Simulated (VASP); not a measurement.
The system is TiC3.

```
Ti C
1.0
    -1.61156    1.61156    3.59984
     1.61156   -1.61156    3.59984
     1.61156    1.61156   -3.59984
Ti C
1 3
Direct
  0.00000 0.00000 0.00000
  0.50000 0.50000 0.00000
  0.25000 0.75000 0.50000
  0.75000 0.25000 0.50000
```

| Quantity | Value |
| --- | --- |
| Program | VASP 6.6.1 |
| Task | relaxation of cell and atoms |
| Functional | PBE |
| Potentials or basis | VASP PAW PBE potentials, release 64 (Ti_sv, C) |
| Cutoff | 600 eV |
| k mesh | 8 × 8 × 8 |
| Occupations | gaussian, width 0.1 eV |
| Spin | no spin polarisation |

At the start: pressure -21.3 GPa; volume 9.35 Å³/atom.

Where does the relaxation end?

Over 8 steps the energy falls by 205.6 meV/atom and the volume is 8.32 Å³/atom (-11.0 %); space group I4/mmm (No. 139, to 0.1 Å) before and after.

Step by step:
```csv
step,energy change (eV),largest force (eV/Å),pressure (GPa),volume (Å³)
1,0.0000,0.0000,-21.30,37.40
2,-0.5670,0.0000,14.27,30.99
3,-0.5823,0.0000,7.85,31.77
4,-0.7888,0.0000,7.59,32.08
5,-0.7939,0.0000,7.93,32.11
6,-0.8101,0.0000,-4.55,34.01
7,-0.8212,0.0000,-0.01,33.25
8,-0.8224,0.0000,0.04,33.29
```

Final structure:
```cif
data_structure
_symmetry_space_group_name_H-M 'P 1'
_symmetry_Int_Tables_number 1
_cell_length_a 4.3954
_cell_length_b 4.3954
_cell_length_c 4.3954
_cell_angle_alpha 141.052
_cell_angle_beta 141.052
_cell_angle_gamma 56.260
_cell_volume 33.29
loop_
_atom_site_label
_atom_site_type_symbol
_atom_site_fract_x
_atom_site_fract_y
_atom_site_fract_z
_atom_site_occupancy
Ti1 Ti 0.00000 0.00000 0.00000 1
C1 C 0.50000 0.50000 0.00000 1
C2 C 0.25000 0.75000 0.50000 1
C3 C 0.75000 0.25000 0.50000 1
```

Cost: the PBE cell relaxation behind this (4 atoms in its input) took 6.1 min of wall time on one MPI rank of Intel Xeon Platinum 8259CL (Skylake/Cascade Lake). Launch command: `mpirun -np 1 vasp_std > vasp.out`. The host was shared with other jobs.
